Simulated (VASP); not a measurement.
# InAs (F-43m) in VASP: single point with PBEsol

Aim: the single point of InAs with PBEsol.

All numbers are computed with VASP 6.6.1; they aren't measurements. Logs are shortened: lines on timing, memory, paths and dates and some standing lists are left out, and cuts for length are marked.

## (1) The cell of the first run

It takes space group F-43m (No. 216, cubic). Conventional cell: a = 6.087 Å, b = 6.087 Å, c = 6.087 Å, α = 90.00°, β = 90.00°, γ = 90.00°. In (site symmetry -43m) has 4 As at 2.64 Å within 3.5 Å. Within 3.5 Å of As (site symmetry -43m) lie 4 In at 2.64 Å.

## (2) Single point, PBEsol

POSCAR reads:

```
InAs
1.0
    0.0000000000      3.0437484051      3.0437484051
    3.0437484051      0.0000000000      3.0437484051
    3.0437484051      3.0437484051      0.0000000000
In As
1 1
Direct
    0.0000000000      0.0000000000      0.0000000000
    0.2500000000      0.2500000000      0.2500000000
```

INCAR.step1 reads:

```
PREC = Accurate ; ENCUT = 400
EDIFF = 1E-6 ; ISMEAR = 0
SIGMA = 0.1 ; LREAL = False
LASPH = True ; NELM = 120
ALGO = Normal ; ISIF = 2
LWAVE = False ; LCHARG = True
GGA = PS ; NBANDS = 16
GGA_COMPAT = False ; NEDOS = 2001
LORBIT = 11
```

KPOINTS.step1 reads:

```
Automatic mesh
0
Gamma
  12 12 12
```

INCAR.step2 reads:

```
PREC = Accurate ; ENCUT = 400
EDIFF = 1E-6 ; ISMEAR = -5
SIGMA = 0.1 ; LREAL = False
LASPH = True ; NELM = 120
ALGO = Normal ; ISIF = 2
LWAVE = False ; LCHARG = False
GGA = PS ; LORBIT = 11
NBANDS = 16 ; NEDOS = 2001
ICHARG = 11 ; GGA_COMPAT = False
```

KPOINTS.step2 reads:

```
Automatic mesh
0
Gamma
  18 18 18
```

Potentials or basis: VASP PAW PBE potentials, release 64 (In_d, As).

Command:

```
$ cat potpaw_PBE.64/In_d/POTCAR potpaw_PBE.64/As/POTCAR > POTCAR
$ cp INCAR.step1 INCAR
$ cp KPOINTS.step1 KPOINTS
$ mpirun -np 1 vasp_std > vasp.out
$ cp INCAR.step2 INCAR
$ cp KPOINTS.step2 KPOINTS
$ mpirun -np 1 vasp_std > vasp.out
```

OUTCAR:

```text
PREC = Accurate
   ENCUT = 400
   EDIFF = 1E-6
   ISMEAR = -5
   LREAL = False
   LASPH = True
   NELM = 120
   ISIF = 2
   GGA = PS
   LORBIT = 11
   ICHARG = 11

 ion  position               nearest neighbor table
   1  0.000  0.000  0.000-   2 2.64   2 2.64   2 2.64   2 2.64
   2  0.250  0.250  0.250-   1 2.64   1 2.64   1 2.64   1 2.64

  LATTYP: Found a face centered cubic cell.
 ALAT       =     6.0874968102

  Lattice vectors:

 A1 = (   0.0000000000,   3.0437484051,   3.0437484051)
 A2 = (   3.0437484051,   0.0000000000,   3.0437484051)
 A3 = (   3.0437484051,   3.0437484051,   0.0000000000)

Analysis of symmetry for initial positions (statically):
=====================================================================
 Subroutine PRICEL returns:
 Original cell was already a primitive cell.

 Routine SETGRP: Setting up the symmetry group for a
 face centered cubic supercell.

 Subroutine GETGRP returns: Found 24 space group operations
 (whereof 24 operations were pure point group operations)
 out of a pool of 48 trial point group operations.

The static configuration has the point symmetry T_d .

Analysis of symmetry for dynamics (positions and initial velocities):
=====================================================================
 Subroutine PRICEL returns:
 Original cell was already a primitive cell.

 Routine SETGRP: Setting up the symmetry group for a
 face centered cubic supercell.

 Subroutine GETGRP returns: Found 24 space group operations
 (whereof 24 operations were pure point group operations)
 out of a pool of 48 trial point group operations.

The dynamic configuration has the point symmetry T_d .

 Subroutine INISYM returns: Found 24 space group operations
 (whereof 24 operations are pure point group operations),
 and found     1 'primitive' translations

----------------------------------------------------------------------------------------

                                     Primitive cell

  volume of cell :      56.3970

  direct lattice vectors                    reciprocal lattice vectors
     0.000000000  3.043748405  3.043748405    -0.164271133  0.164271133  0.164271133
     3.043748405  0.000000000  3.043748405     0.164271133 -0.164271133  0.164271133
     3.043748405  3.043748405  0.000000000     0.164271133  0.164271133 -0.164271133

  length of vectors
     4.304510275  4.304510275  4.304510275     0.284525949  0.284525949  0.284525949

  position of ions in fractional coordinates (direct lattice)
     0.000000000  0.000000000  0.000000000
     0.250000000  0.250000000  0.250000000

  ion indices of the primitive-cell ions
   primitive index   ion index
                 1           1
                 2           2

----------------------------------------------------------------------------------------

 KPOINTS: Automatic mesh

Automatic generation of k-mesh.
 Grid dimensions read from file:
 generate k-points for:   18   18   18

 Generating k-lattice:

  Cartesian coordinates                     Fractional coordinates (reciprocal lattice)
    -0.009126174  0.009126174  0.009126174     0.055555556  0.000000000  0.000000000
     0.009126174 -0.009126174  0.009126174     0.000000000  0.055555556  0.000000000
     0.009126174  0.009126174 -0.009126174     0.000000000  0.000000000  0.055555556

  Length of vectors
     0.015806997  0.015806997  0.015806997

  Shift w.r.t. Gamma in fractional coordinates (k-lattice)
     0.000000000  0.000000000  0.000000000

 TETIRR: Found    806 inequivalent tetrahedra from    34992

 Subroutine IBZKPT returns following result:
 ===========================================

 Found    195 irreducible k-points:

 Following reciprocal coordinates:
            Coordinates               Weight
  0.000000  0.000000  0.000000      1.000000
  0.055556  0.000000  0.000000      8.000000
  0.111111  0.000000  0.000000      8.000000
  0.166667  0.000000  0.000000      8.000000
  0.222222  0.000000  0.000000      8.000000
  0.277778  0.000000  0.000000      8.000000
[... 16 lines left out ...]
 -0.277778  0.055556  0.000000     24.000000
 -0.222222  0.055556  0.000000     24.000000
 [... further k-points ...]
   k-points           NKPTS =    195   k-points in BZ     NKDIM =    195   number of bands    NBANDS=     16
   number of dos      NEDOS =   2001   number of ions     NIONS =      2
   total plane-waves  NPLWV =  21952
   dimension x,y,z NGX =    28 NGY =   28 NGZ =   28
   dimension x,y,z NGXF=    56 NGYF=   56 NGZF=   56
   ions per type =               1   1
   NGX,Y,Z   is equivalent  to a cutoff of  10.81, 10.81, 10.81 a.u.
   NGXF,Y,Z  is equivalent  to a cutoff of  21.63, 21.63, 21.63 a.u.
 SYSTEM =  unknown system
   PREC   = accura    normal or accurate (medium, high low for compatibility)
   ISTART =      0    job   : 0-new  1-cont  2-samecut
   ICHARG =     11    charge: 1-file 2-atom 10-const
   ISPIN  =      1    spin polarized calculation?
   LNONCOLLINEAR =      F non collinear calculations
   LSORBIT =      F    spin-orbit coupling
   LASPH  =      T    aspherical Exc in radial PAW
   ENCUT  =  400.0 eV  29.40 Ry    5.42 a.u.   7.02  7.02  7.02*2*pi/ulx,y,z
   NELM   =    120;   NELMIN=  2; NELMDL=  0     # of ELM steps
   EDIFF  = 0.1E-05   stopping-criterion for ELM
   LREAL  =      F    real-space projection
   EDIFFG = 0.1E-04   stopping-criterion for IOM
   NSW    =      0    number of steps for IOM
   IBRION =     -1    ionic relax: 0-MD 1-quasi-New 2-CG
   NFREE  =      0    steps in history (QN), initial steepest desc. (CG)
   ISIF   =      2    stress and relaxation
   ISYM   =      2    0-nonsym 1-usesym 2-fastsym
   POTIM  = 0.5000    time-step for ionic-motion
   TEBEG  =    0.0;   TEEND  =   0.0 temperature during run
   PSTRESS=    0.0 pullay stress
   NELECT =      18.0000    total number of electrons
   NUPDOWN=      -1.0000    fix difference up-down
   EMIN   =  10.00;   EMAX   =-10.00  energy-range for DOS
   EFERMI =   0.00;   METHOD = LEGACY
   ISMEAR =    -5;   SIGMA  =   0.10  broadening in eV -4-tet -1-fermi 0-gaus
   EFERMI_NEDOS =   21; number of points for ismear=-14 and -15
   IALGO  =     38    algorithm
   IMIX   =      4    mixing-type and parameters
     AMIX     =   0.40;   BMIX     =  1.00
     AMIX_MAG =   1.60;   BMIX_MAG =  1.00
  volume/ion in A,a.u.               =      28.20       190.29
  Fermi-wavevector in a.u.,A,eV,Ry     =   1.118786  2.114198 17.030161  1.251681
  Thomas-Fermi vector in A             =   2.255420
   LORBIT       =     11    0 simple, 1 ext, 2 COOP (PROOUT), +10 PAW based schemes
   GGA     = PS    functional components
   LHFCALC =     F    Hartree Fock is set to
   AEXX    =    0.0000 exact exchange contribution
   IVDW    =     0    specifies the selected vdW correction
   LEPSILON=     F    determine dielectric tensor
   LRPA    =     F    only Hartree local field effects (RPA)
 non-spin polarized calculation
 Fermi weights with tetrahedron method with Bloechl corrections
  energy-cutoff  :      400.00
  volume of cell :       56.40
 maximum number of plane-waves:      1038

 number of electron      18.0000010 magnetization

 Free energy of the ion-electron system (eV)
  ---------------------------------------------------
  ext. energy  EPLUGINS =         0.00000000
  ---------------------------------------------------
  free energy    TOTEN  =        -8.49046946 eV

  energy without entropy =       -8.49046946  energy(sigma->0) =       -8.49046946

 E-fermi :   4.1741     XC(G=0):  -9.1972

 val. band max:        4.1724171642   @ k =   0.0000   0.0000   0.0000
 cond. band min:       4.1724175551   @ k =   0.0000   0.0000   0.0000
 fundamental gap:      0.0000003908
 Fermi energy:         4.1741378471

 k-point     1 :       0.0000    0.0000    0.0000
  band No.  band energies     occupation
      1     -10.1195      2.00000
      2     -10.1195      2.00000
      3     -10.1195      2.00000
      4      -9.9977      2.00000
      5      -9.9977      2.00000
      6      -7.5898      2.00000
[... 8 lines left out ...]
     15      13.7864      0.00000
     16      13.7864      0.00000

 k-point     2 :       0.0556    0.0000    0.0000
  band No.  band energies     occupation
      1     -10.1236      2.00000
      2     -10.1184      2.00000
      3     -10.1184      2.00000
      4      -9.9978      2.00000
      5      -9.9978      2.00000
      6      -7.5583      2.00000
[... 8 lines left out ...]
     15      13.4261      0.00000
     16      13.4261      0.00000

 k-point     3 :       0.1111    0.0000    0.0000
  band No.  band energies     occupation
      1     -10.1350      2.00000
      2     -10.1152      2.00000
      3     -10.1152      2.00000
      4      -9.9979      2.00000
      5      -9.9979      2.00000
      6      -7.4651      2.00000
[... 8 lines left out ...]
     15      12.9815      0.00000
     16      12.9815      0.00000

 k-point     4 :       0.1667    0.0000    0.0000
  band No.  band energies     occupation
      1     -10.1518      2.00000
      2     -10.1103      2.00000
      3     -10.1103      2.00000
      4      -9.9977      2.00000
      5      -9.9977      2.00000
      6      -7.3151      2.00000
[... 8 lines left out ...]
     15      12.6847      0.00000
     16      12.6847      0.00000
[... 324 lines left out ...]
 k-point    22 :      -0.3333    0.0556    0.0000
  band No.  band energies     occupation
      1     -10.2176      2.00000
      2     -10.0935      2.00000
      3     -10.0921      2.00000
      4      -9.9959      2.00000
      5      -9.9922      2.00000
      6      -6.5307      2.00000
[... 8 lines left out ...]
     15      12.9030      0.00000
     16      13.9111      0.00000

 k-point    23 :      -0.2778    0.0556    0.0000
  band No.  band energies     occupation
      1     -10.2008      2.00000
      2     -10.0979      2.00000
      3     -10.0956      2.00000
      4      -9.9979      2.00000
      5      -9.9936      2.00000
      6      -6.7766      2.00000
[... 8 lines left out ...]
     15      12.4521      0.00000
     16      13.4387      0.00000

 k-point    24 :      -0.2222    0.0556    0.0000
  band No.  band energies     occupation
      1     -10.1814      2.00000
      2     -10.1032      2.00000
      3     -10.1002      2.00000
      4      -9.9992      2.00000
      5      -9.9949      2.00000
      6      -7.0169      2.00000
[... 8 lines left out ...]
     15      12.4400      0.00000
     16      13.2045      0.00000

 [... further k-points ...]
[... 5 lines left out ...]
  --------------------------------------------------------------------------------------
  -------------------------------------------------------------------------------------
  Total        0.0158015      0.0158015      0.0158015      0.0000000      0.0000000      0.0000000
  in kB        0.4489043      0.4489043      0.4489043      0.0000000      0.0000000      0.0000000
  external PRESSURE =       0.4489043 kB  Pullay stress =       0.0000000 kB

 VOLUME and BASIS-vectors are now :
 -----------------------------------------------------------------------------
  energy-cutoff  :      400.00
  volume of cell :       56.40
      direct lattice vectors                 reciprocal lattice vectors
     0.000000000  3.043748405  3.043748405    -0.164271133  0.164271133  0.164271133
     3.043748405  0.000000000  3.043748405     0.164271133 -0.164271133  0.164271133
     3.043748405  3.043748405  0.000000000     0.164271133  0.164271133 -0.164271133

 POSITION                                       TOTAL-FORCE (eV/Angst)
 -----------------------------------------------------------------------------------
      0.00000      0.00000      0.00000        -0.000000      0.000000      0.000000
      1.52187      1.52187      1.52187         0.000000     -0.000000     -0.000000
 -----------------------------------------------------------------------------------
    total drift:                               -0.000000     -0.000000      0.000000

  FREE ENERGIE OF THE ION-ELECTRON SYSTEM (eV)
  ---------------------------------------------------
  free  energy   TOTEN  =        -8.4904694623 eV

  energy  without entropy=       -8.4904694623  energy(sigma->0) =       -8.49046946

 total charge

# of ion       s       p       d       tot
------------------------------------------
    1        0.849   0.718   9.886  11.454
    2        1.225   1.547   0.021   2.794
--------------------------------------------------
tot          2.074   2.266   9.907  14.248
```

Wall time 94 s (1 thread of Intel Xeon 8481C, shared host); peak memory 0.24 GiB.

What came out:

```yaml
Valence_electrons_inside_the_program's_atomic_spheres: In 11.45; As 2.79
```

Caveat: the PAW data sets were made with another functional, which shifts forces and pressure a little; spin-orbit coupling is left out, which moves the levels of the heavy elements.
